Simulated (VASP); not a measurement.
# PtSe2 (P-3m1) in VASP: further runs

The runs below take PtSe2 through single point, with PBE+D3(BJ), PBE+D4.

Everything below comes from runs of VASP 6.6.1. Logs are shortened: lines on timing, memory, paths and dates and some standing lists are left out, and cuts for length are marked.

### 1 The cell of the first run

The structure is trigonal, space group P-3m1 (No. 164). Conventional cell: a = 3.771 Å, b = 3.771 Å, c = 4.825 Å, α = 90.00°, β = 90.00°, γ = 120.00°. Within 3.3 Å of Pt (site symmetry -3m) lie 6 Se at 2.53 Å. Se (site symmetry 3m) has 3 Pt at 2.53 Å and 6 Se at 3.14 to 3.36 Å within 3.4 Å.

### 2 Single point, PBE+D3(BJ)

INCAR

```
PREC = Accurate
ENCUT = 520
EDIFF = 1E-6
ISMEAR = -1
SIGMA = 0.02
LREAL = F
LASPH = T
NELM = 60
ALGO = Normal
ISIF = 2
LWAVE = F
LCHARG = T
GGA = PE
IVDW = 12
LELF = T
LVHAR = T
NBANDS = 18
```

KPOINTS

```
Automatic mesh
0
Gamma
  12 12 4
```

POSCAR

```
PtSe2
1.0
    3.7712516556      0.0000000000      0.0000000000
   -1.8856258278      3.2659997378      0.0000000000
    0.0000000000      0.0000000000      4.8252887245
Pt Se
1 2
Direct
    0.0000000000      0.0000000000      0.0000000000
    0.3333333333      0.6666666667      0.2651881563
    0.6666666667      0.3333333333      0.7348118437
```

Potentials or basis: VASP PAW PBE potentials, release 64 (Pt, Se).

The run is started by

```bash
> cat potpaw_PBE.64/Pt/POTCAR potpaw_PBE.64/Se/POTCAR > POTCAR
> mpirun -np 1 vasp_std > vasp.out
```

OUTCAR:

```text
PREC = Accurate
   ENCUT = 520
   EDIFF = 1E-6
   ISMEAR = -1
   LREAL = F
   LASPH = T
   NELM = 60
   ISIF = 2
   GGA = PE
   IVDW = 12
 IVDW          = 12

 ion  position               nearest neighbor table
   1  0.000  0.000  0.000-   2 2.53   3 2.53   2 2.53   3 2.53   3 2.53   2 2.53
   2  0.333  0.667  0.265-   1 2.53   1 2.53   1 2.53
   3  0.667  0.333  0.735-   1 2.53   1 2.53   1 2.53

  LATTYP: Found a hexagonal cell.
 ALAT       =     3.7712516556
 C/A-ratio  =     1.2794926367

  Lattice vectors:

 A1 = (   3.7712516556,   0.0000000000,   0.0000000000)
 A2 = (  -1.8856258278,   3.2659997378,   0.0000000000)
 A3 = (   0.0000000000,   0.0000000000,   4.8252887245)

Analysis of symmetry for initial positions (statically):
=====================================================================
 Subroutine PRICEL returns:
 Original cell was already a primitive cell.

 Routine SETGRP: Setting up the symmetry group for a
 hexagonal supercell.

 Subroutine GETGRP returns: Found 12 space group operations
 (whereof 12 operations were pure point group operations)
 out of a pool of 24 trial point group operations.

The static configuration has the point symmetry D_3d.

Analysis of symmetry for dynamics (positions and initial velocities):
=====================================================================
 Subroutine PRICEL returns:
 Original cell was already a primitive cell.

 Routine SETGRP: Setting up the symmetry group for a
 hexagonal supercell.

 Subroutine GETGRP returns: Found 12 space group operations
 (whereof 12 operations were pure point group operations)
 out of a pool of 24 trial point group operations.

The dynamic configuration has the point symmetry D_3d.

 Subroutine INISYM returns: Found 12 space group operations
 (whereof 12 operations are pure point group operations),
 and found     1 'primitive' translations

----------------------------------------------------------------------------------------

                                     Primitive cell

  volume of cell :      59.4326

  direct lattice vectors                    reciprocal lattice vectors
     3.771251656  0.000000000  0.000000000     0.265163954  0.153092480  0.000000000
    -1.885625828  3.265999738  0.000000000     0.000000000  0.306184960  0.000000000
     0.000000000  0.000000000  4.825288725     0.000000000  0.000000000  0.207241485

  length of vectors
     3.771251656  3.771251656  4.825288725     0.306184960  0.306184960  0.207241485

  position of ions in fractional coordinates (direct lattice)
     0.000000000  0.000000000  0.000000000
     0.333333333  0.666666667  0.265188156
     0.666666667  0.333333333  0.734811844

  ion indices of the primitive-cell ions
   primitive index   ion index
                 1           1
                 2           2
                 3           3

----------------------------------------------------------------------------------------

 KPOINTS: Automatic mesh

Automatic generation of k-mesh.
 Grid dimensions read from file:
 generate k-points for:   12   12    4

 Generating k-lattice:

  Cartesian coordinates                     Fractional coordinates (reciprocal lattice)
     0.022096996  0.012757707  0.000000000     0.083333333  0.000000000  0.000000000
     0.000000000  0.025515413  0.000000000     0.000000000  0.083333333  0.000000000
     0.000000000  0.000000000  0.051810371     0.000000000  0.000000000  0.250000000

  Length of vectors
     0.025515413  0.025515413  0.051810371

  Shift w.r.t. Gamma in fractional coordinates (k-lattice)
     0.000000000  0.000000000  0.000000000

 Subroutine IBZKPT returns following result:
 ===========================================

 Found     69 irreducible k-points:

 Following reciprocal coordinates:
            Coordinates               Weight
  0.000000  0.000000  0.000000      1.000000
  0.083333 -0.000000  0.000000      6.000000
  0.166667  0.000000  0.000000      6.000000
  0.250000  0.000000  0.000000      6.000000
  0.333333  0.000000  0.000000      6.000000
  0.416667 -0.000000  0.000000      6.000000
[... 16 lines left out ...]
  0.166667  0.000000  0.250000      6.000000
  0.000000  0.166667  0.250000      6.000000
 [... further k-points ...]
   k-points           NKPTS =     69   k-points in BZ     NKDIM =     69   number of bands    NBANDS=     18
   number of dos      NEDOS =    301   number of ions     NIONS =      3
   total plane-waves  NPLWV =  28224
   dimension x,y,z NGX =    28 NGY =   28 NGZ =   36
   dimension x,y,z NGXF=    56 NGYF=   56 NGZF=   72
   ions per type =               1   2
   NGX,Y,Z   is equivalent  to a cutoff of  12.34, 12.34, 12.40 a.u.
   NGXF,Y,Z  is equivalent  to a cutoff of  24.69, 24.69, 24.81 a.u.
 SYSTEM =  unknown system
   PREC   = accura    normal or accurate (medium, high low for compatibility)
   ISTART =      0    job   : 0-new  1-cont  2-samecut
   ICHARG =      2    charge: 1-file 2-atom 10-const
   ISPIN  =      1    spin polarized calculation?
   LNONCOLLINEAR =      F non collinear calculations
   LSORBIT =      F    spin-orbit coupling
   LASPH  =      T    aspherical Exc in radial PAW
   ENCUT  =  520.0 eV  38.22 Ry    6.18 a.u.   7.01  7.01  8.97*2*pi/ulx,y,z
   NELM   =     60;   NELMIN=  2; NELMDL= -5     # of ELM steps
   EDIFF  = 0.1E-05   stopping-criterion for ELM
   LREAL  =      F    real-space projection
   EDIFFG = 0.1E-04   stopping-criterion for IOM
   NSW    =      0    number of steps for IOM
   IBRION =     -1    ionic relax: 0-MD 1-quasi-New 2-CG
   NFREE  =      0    steps in history (QN), initial steepest desc. (CG)
   ISIF   =      2    stress and relaxation
   ISYM   =      2    0-nonsym 1-usesym 2-fastsym
   POTIM  = 0.5000    time-step for ionic-motion
   TEBEG  =    0.0;   TEEND  =   0.0 temperature during run
   PSTRESS=    0.0 pullay stress
   NELECT =      22.0000    total number of electrons
   NUPDOWN=      -1.0000    fix difference up-down
   EMIN   =  10.00;   EMAX   =-10.00  energy-range for DOS
   EFERMI =   0.00;   METHOD = LEGACY
   ISMEAR =    -1;   SIGMA  =   0.02  broadening in eV -4-tet -1-fermi 0-gaus
   EFERMI_NEDOS =   21; number of points for ismear=-14 and -15
   IALGO  =     38    algorithm
   IMIX   =      4    mixing-type and parameters
     AMIX     =   0.40;   BMIX     =  1.00
     AMIX_MAG =   1.60;   BMIX_MAG =  1.00
  volume/ion in A,a.u.               =      19.81       133.69
  Fermi-wavevector in a.u.,A,eV,Ry     =   1.175459  2.221295 18.799215  1.381703
  Thomas-Fermi vector in A             =   2.311839
   LORBIT       =      0    0 simple, 1 ext, 2 COOP (PROOUT), +10 PAW based schemes
   GGA     = PE    functional components
   LHFCALC =     F    Hartree Fock is set to
   AEXX    =    0.0000 exact exchange contribution
   IVDW    =    12    specifies the selected vdW correction
   LEPSILON=     F    determine dielectric tensor
   LRPA    =     F    only Hartree local field effects (RPA)
 non-spin polarized calculation
  energy-cutoff  :      520.00
  volume of cell :       59.43
 maximum number of plane-waves:      1620
   NGX = 13   NGY = 13   NGZ = 17

 number of electron      21.9999997 magnetization

 Free energy of the ion-electron system (eV)
  ---------------------------------------------------
  ext. energy  EPLUGINS =         0.00000000
  ---------------------------------------------------
  free energy    TOTEN  =       -14.19491791 eV

  energy without entropy =      -14.19374290  energy(sigma->0) =      -14.19433040

 E-fermi :   6.7225     XC(G=0): -10.8201

 val. band max:        6.6789379777   @ k =   0.3333   0.3333   0.0000
 cond. band min:       6.7472837834   @ k =   0.3333   0.2500   0.0000
 fundamental gap:      0.0683458057
 Fermi energy:         6.7225131509

 k-point     1 :       0.0000    0.0000    0.0000
  band No.  band energies     occupation
      1      -8.9569      2.00000
      2      -5.8646      2.00000
      3      -0.4050      2.00000
      4       0.4761      2.00000
      5       0.4761      2.00000
      6       2.9132      2.00000
[... 10 lines left out ...]
     17      13.9800      0.00000
     18      18.4670      0.00000

 k-point     2 :       0.0833   -0.0000    0.0000
  band No.  band energies     occupation
      1      -8.8821      2.00000
      2      -5.9089      2.00000
      3      -0.3109      2.00000
      4       0.5251      2.00000
      5       0.5501      2.00000
      6       2.8131      2.00000
[... 10 lines left out ...]
     17      14.2063      0.00000
     18      17.2635      0.00000

 k-point     3 :       0.1667    0.0000    0.0000
  band No.  band energies     occupation
      1      -8.6645      2.00000
      2      -6.0317      2.00000
      3      -0.0411      2.00000
      4       0.6629      2.00000
      5       0.7604      2.00000
      6       2.4131      2.00000
[... 10 lines left out ...]
     17      14.7534      0.00000
     18      15.8972      0.00000

 k-point     4 :       0.2500    0.0000    0.0000
  band No.  band energies     occupation
      1      -8.3263      2.00000
      2      -6.2110      2.00000
      3       0.3522      2.00000
      4       0.8574      2.00000
      5       1.0270      2.00000
      6       1.6953      2.00000
[... 10 lines left out ...]
     17      14.9180      0.00000
     18      15.1162      0.00000

 k-point     5 :       0.3333    0.0000    0.0000
  band No.  band energies     occupation
      1      -7.9083      2.00000
      2      -6.4296      2.00000
      3       0.4024      2.00000
      4       0.9995      2.00000
      5       1.0484      2.00000
      6       1.7575      2.00000
[... 10 lines left out ...]
     17      14.4472      0.00000
     18      15.4330      0.00000

 k-point     6 :       0.4167   -0.0000    0.0000
  band No.  band energies     occupation
      1      -7.4741      2.00000
      2      -6.6855      2.00000
      3      -0.1662      2.00000
      4       1.1694      2.00000
      5       1.3799      2.00000
      6       2.3686      2.00000
[... 10 lines left out ...]
     17      14.0536      0.00000
     18      16.7205      0.00000

 k-point     7 :       0.5000    0.0000    0.0000
  band No.  band energies     occupation
      1      -7.1786      2.00000
      2      -6.9074      2.00000
      3      -0.3985      2.00000
      4       1.2057      2.00000
      5       1.5774      2.00000
      6       2.8302      2.00000
[... 10 lines left out ...]
     17      13.9126      0.00000
     18      17.8915      0.00000

 k-point     8 :       0.0833    0.0833    0.0000
  band No.  band energies     occupation
      1      -8.7358      2.00000
      2      -5.9921      2.00000
      3      -0.1292      2.00000
      4       0.6216      2.00000
      5       0.6894      2.00000
      6       2.6622      2.00000
[... 10 lines left out ...]
     17      14.6789      0.00000
     18      16.1064      0.00000
[... 229 lines left out ...]
     17      15.2072      0.00000
     18      17.2924      0.00000

 k-point    20 :       0.0000    0.0000    0.2500
  band No.  band energies     occupation
      1      -8.6587      2.00000
      2      -6.5400      2.00000
      3       0.5079      2.00000
      4       0.5253      2.00000
      5       0.5253      2.00000
      6       2.8833      2.00000
[... 10 lines left out ...]
     17      13.7121      0.00000
     18      16.9393      0.00000

 k-point    21 :       0.0833   -0.0000    0.2500
  band No.  band energies     occupation
      1      -8.5871      2.00000
      2      -6.5468      2.00000
      3       0.2332      2.00000
      4       0.6058      2.00000
      5       0.8577      2.00000
      6       2.7826      2.00000
[... 10 lines left out ...]
     17      14.0978      0.00000
     18      15.5650      0.00000

 k-point    22 :       0.0000    0.0833    0.2500
  band No.  band energies     occupation
      1      -8.5893      2.00000
      2      -6.5408      2.00000
      3       0.2387      2.00000
      4       0.5357      2.00000
      5       0.8999      2.00000
      6       2.7161      2.00000
[... 10 lines left out ...]
     17      14.4719      0.00000
     18      15.6169      0.00000

 k-point    23 :       0.1667    0.0000    0.2500
  band No.  band energies     occupation
      1      -8.3762      2.00000
      2      -6.5801      2.00000
      3       0.1224      2.00000
      4       0.7665      2.00000
      5       1.2192      2.00000
      6       2.4736      2.00000
[... 10 lines left out ...]
     17      13.8106      0.00000
     18      14.8711      0.00000

 k-point    24 :       0.0000    0.1667    0.2500
  band No.  band energies     occupation
      1      -8.3938      2.00000
      2      -6.5354      2.00000
      3       0.0417      2.00000
      4       0.6212      2.00000
      5       1.2722      2.00000
      6       2.1550      2.00000
[... 10 lines left out ...]
     17      14.9306      0.00000
     18      15.5676      0.00000

 [... further k-points ...]

------------------------ aborting loop because EDIFF is reached ----------------------------------------

 Edisp (eV)   -1.46937

 E8    (eV) :    -0.6313

  FORCE on cell =-STRESS in cart. coord.  units (eV):
  Direction    XX          YY          ZZ          XY          YZ          ZX
  --------------------------------------------------------------------------------------
  -------------------------------------------------------------------------------------
  Total       0.00848     0.00848    -0.00893    -0.00000     0.00000     0.00000
  in kB       0.22864     0.22864    -0.24066    -0.00000     0.00000     0.00000
  external pressure =        0.07 kB  Pullay stress =        0.00 kB

 VOLUME and BASIS-vectors are now :
 -----------------------------------------------------------------------------
  energy-cutoff  :      520.00
  volume of cell :       59.43
      direct lattice vectors                 reciprocal lattice vectors
     3.771251656  0.000000000  0.000000000     0.265163954  0.153092480  0.000000000
    -1.885625828  3.265999738  0.000000000     0.000000000  0.306184960  0.000000000
     0.000000000  0.000000000  4.825288725     0.000000000  0.000000000  0.207241485

 POSITION                                       TOTAL-FORCE (eV/Angst)
 -----------------------------------------------------------------------------------
      0.00000      0.00000      0.00000        -0.000000      0.000000      0.000000
     -0.00000      2.17733      1.27961         0.000000      0.000000      0.006337
      1.88563      1.08867      3.54568         0.000000      0.000000     -0.006337
 -----------------------------------------------------------------------------------
    total drift:                               -0.000000     -0.000000      0.000000

  FREE ENERGIE OF THE ION-ELECTRON SYSTEM (eV)
  ---------------------------------------------------
  free  energy   TOTEN  =       -15.6642894715 eV

  energy  without entropy=      -15.6631144632  energy(sigma->0) =      -15.66370197
```

Wall time 38 s (1 thread of AMD EPYC 9R45 (Zen 5), shared host); peak memory 0.2 GiB.

What came out:

```yaml
Free_energy: -15.6643 eV
Pressure: 0.0 GPa
Largest_force: 0.006 eV/Å
Band_gap_on_the_k_mesh: zero (bands 11 and 12 overlap by 0.82 eV)
Dispersion_energy_per_atom: -0.490 eV
```

Forces in eV/Å, atoms in the order of the input:
```
Pt   0.000  0.000  0.000
Se   0.000  0.000  0.006
Se   0.000  0.000 -0.006
```

Levels at points of the mesh, in eV from the Fermi level:
```
           k point  band 9  band 10  band 11  band 12  band 13  band 14
(0.00, 0.00, 0.00)   -1.02    -1.02     0.77     1.06     1.06     3.35
(0.50, 0.00, 0.00)   -3.34    -3.28    -2.93     0.49     2.48     5.01
(0.00, 0.00, 0.50)   -1.72    -1.72    -1.72     2.31     2.31     4.98
(0.50, 0.00, 0.50)   -3.09    -2.61    -1.11     0.61     1.45     4.90
```

Caveat: spin-orbit coupling is left out, which moves the levels of the heavy elements.

### 3 Single point, PBE+D4

INCAR

```
SYSTEM = PtSe2
ALGO = Normal
EDIFF = 1E-7
ENCUT = 520
GGA = PE
ISIF = 2
ISMEAR = -1
IVDW = 13
LASPH = .TRUE.
LCHARG = .TRUE.
LELF = .TRUE.
LREAL = .FALSE.
LVHAR = .TRUE.
LWAVE = .FALSE.
NBANDS = 18
NELM = 80
PREC = Accurate
SIGMA = 0.02
```

KPOINTS

```
k-points
0
G
  12 12 6
  0 0 0
```

POSCAR

```
PtSe2
1.0
    3.7723815108      0.0000000000      0.0000000000
   -1.8861907554      3.2669782211      0.0000000000
    0.0000000000      0.0000000000      4.8274734346
Pt Se
1 2
Direct
    0.0000000000      0.0000000000      0.0000000000
    0.3333333333      0.6666666667      0.2653932860
    0.6666666667      0.3333333333      0.7346067140
```

Potentials or basis: VASP PAW PBE potentials, release 64 (Pt, Se).

The run is started by

```bash
> cat potpaw_PBE.64/Pt/POTCAR potpaw_PBE.64/Se/POTCAR > POTCAR
> mpirun -np 1 vasp_std > vasp.out
```

Wall time 54 s (1 thread of AMD EPYC 9R45 (Zen 5), shared host); peak memory 0.22 GiB.

The run converged. Its results:

| Property | Result |
| --- | --- |
| Free energy | -15.7366 eV |
| Pressure | 0.0 GPa |
| Largest force | 0.008 eV/Å |
| Band gap on the k mesh | zero (bands 11 and 12 overlap by 0.81 eV) |
| Dispersion energy per atom | -0.513 eV |

Forces in eV/Å, atoms in the order of the input:
```
Pt   0.000  0.000  0.000
Se   0.000  0.000  0.008
Se   0.000  0.000 -0.008
```

Levels at points of the mesh, in eV from the Fermi level:
```
           k point  band 9  band 10  band 11  band 12  band 13  band 14
(0.00, 0.00, 0.00)   -1.03    -1.03     0.75     1.04     1.04     3.34
(0.50, 0.00, 0.00)   -3.34    -3.28    -2.93     0.47     2.46     4.99
(0.00, 0.00, 0.50)   -1.74    -1.74    -1.73     2.29     2.29     4.97
(0.50, 0.00, 0.50)   -3.09    -2.61    -1.13     0.59     1.43     4.88
```

Caveat: spin-orbit coupling is left out, which moves the levels of the heavy elements.

The gap in the log of VASP goes by the Fermi energy; the results here count the filled bands.